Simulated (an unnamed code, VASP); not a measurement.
## One calculation of Sn2Ge3, two programs

```
Sn Ge
1.0
     4.39075   -2.65298    0.12874
     4.39075    2.65298    0.12874
    -2.06671    0.00000    4.86533
Sn Ge
2 3
Direct
  0.37794 0.37794 0.17593
  0.62206 0.62206 0.82407
  0.82747 0.82747 0.44595
  0.17253 0.17253 0.55405
  0.00000 0.00000 0.00000
```

Alike in both runs: functional PBE; k mesh 8 × 8 × 8; occupations gaussian, width 0.1 eV; no spin polarisation.

The unnamed code relaxed the structure, and its values are those at the end. VASP's run is a single point on that final structure, the one shown.

|  | VASP | unnamed code |
| --- | --- | --- |
| version | VASP 6.6.1 | unnamed code |
| potentials or method | VASP PAW PBE potentials, release 64 (Sn_d, Ge_d) | scalar-relativistic, plane waves, PAW |
| plane-wave cutoff (eV) | 520 | 420 |
| valence electrons in the cell | 70 | 70 |

```csv
,VASP,unnamed code,unnamed code less VASP
gap on the k mesh at the Fermi level (eV),none,none,-
pressure (GPa),0.0,0.0,0.00
```

A gap of «none» marks a metal or a gap that the smearing closes. With one functional, cell and mesh, what is left measures potentials, basis and numerics.

Run times:

|  | unnamed code | VASP |
| --- | --- | --- |
| wall time | 171 s | not given |
| run on | 1 thread | 1 core |
| processor | AMD EPYC 9B45 (Zen 5) | Intel Xeon 8259CL |
| launch command | `dft run input.yaml --threads 1 --pin off --max-ram 2560MiB --backend cpu --events-out ev --progress --plain --runs-dir out` | `mpirun -np 1 vasp_std > vasp.out` |

Each run was timed once on a shared host, so it is rough. The unnamed code's time covers its whole relaxation, of 14 steps. The unnamed code was a development build. These times show the scale of the cost.
